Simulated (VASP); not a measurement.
Write the native input for VASP 6.6.1 that does the following.

```yaml
Task: single point
Functional: LDA
Potentials_or_basis: VASP PAW LDA potentials, release 64 (Mg_sv, O)
Cutoff: 840 eV
k_mesh: 12 × 12 × 12
Occupations: gaussian, width 0.05 eV
Spin: no spin polarisation
Dipole_correction: no
Further_INCAR_settings: ALGO = Normal; EDIFF = 1e-06; NBANDS = 18
```

The structure of MgO2 lies in POSCAR:

```
MgO2
1.0
    1.4844039398      0.8570210142      3.4939788749
   -1.4844039398      0.8570210142      3.4939788749
    0.0000000000     -1.7140420285      3.4939788749
Mg O
1 2
Direct
    0.0000000000      0.0000000000      0.0000000000
    0.4287860000      0.4287860000      0.4287860000
    0.5712140000      0.5712140000      0.5712140000
```

This cell differs from its parent crystal: strain -0.0750 x Voigt [1, 1, 0, 0, 0, 0].

These files were run (other wordings do the same):

INCAR

```
PREC = Accurate ; ENCUT = 840
EDIFF = 1E-6 ; ISMEAR = 0
SIGMA = 0.05 ; LREAL = False
LASPH = True ; NELM = 120
ALGO = Normal ; ISIF = 2
LWAVE = False ; LCHARG = False
NBANDS = 18 ; GGA_COMPAT = False
```

KPOINTS

```
regular mesh
0
Gamma
  12 12 12
```

Potentials or basis: VASP PAW LDA potentials, release 64 (Mg_sv, O).

Launch:

```console
$ cat potpaw_LDA.64/Mg_sv/POTCAR potpaw_LDA.64/O/POTCAR > POTCAR
$ mpirun -np 1 vasp_std > vasp.out
```

It gave:

```
Pressure               : 10.3 GPa
Largest force          : 1.459 eV/Å
Band gap on the k mesh : 1.84 eV
```

Caveat: the cell differs from its parent crystal (strain -0.0750 x Voigt [1, 1, 0, 0, 0, 0]); the stress differs along the axes, from -8 to 19 GPa; forces of over 1 eV/Å act on the atoms, so gaps and moduli don't describe the material at rest.

Run time: 2.8 min on 1 thread of Intel(R) Xeon(R) Platinum 8488C (Sapphire Rapids) (shared host), peak memory 0.31 GiB.
